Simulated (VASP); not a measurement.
Here is a VASP 6.6.1 calculation.

The input INCAR:

```
  PREC = Accurate
  ENCUT = 500
  EDIFF = 1E-6
  ISMEAR = 0
  SIGMA = 0.2
  LREAL = False
  LASPH = True
  NELM = 120
  ALGO = Normal
  ISIF = 2
  LWAVE = False
  LCHARG = True
  GGA = PE
  LELF = True
  LVHAR = True
  NBANDS = 39
  GGA_COMPAT = False
```

The input KPOINTS:

```
regular mesh
0
Gamma
  4 4 4
```

The input POSCAR:

```
Ge4S
1.0
    5.7286900650     -0.0000000031      0.0000000000
   -2.8643450299      4.9611911283      0.0000000000
    0.0000000000      0.0000000000      4.0974665594
Ge S
4 1
Direct
    0.8269359165      0.1730640835      0.9685833781
    0.8269359165      0.6538718330      0.9685833781
    0.3461281670      0.1730640835      0.9685833781
    0.0000000000      0.0000000000      0.4685214999
    0.3333333333      0.6666666667     -0.0314656342
```

Potentials or basis: VASP PAW PBE potentials, release 64 (Ge_d, S).

Run with:

```bash
$ cat potpaw_PBE.64/Ge_d/POTCAR potpaw_PBE.64/S/POTCAR > POTCAR
$ mpirun -np 1 vasp_std > vasp.out
```

What does it give for the largest force?

0.012 eV/Å.

Estimate the band gap on the k mesh.

zero (bands 31 and 32 overlap by 2.07 eV).

Stress tensor (GPa, compression positive):
```
 0.17  0.00  0.00
 0.00  0.17  0.00
 0.00  0.00 -0.07
```

Caveat: the k points lie up to 0.38 Å⁻¹ apart, too coarse for converged energies and pressures of a metal.

The PBE single point behind this (5 atoms in its input) needed 44 s on one MPI rank of Intel Xeon 8481C. The host was shared with other jobs.
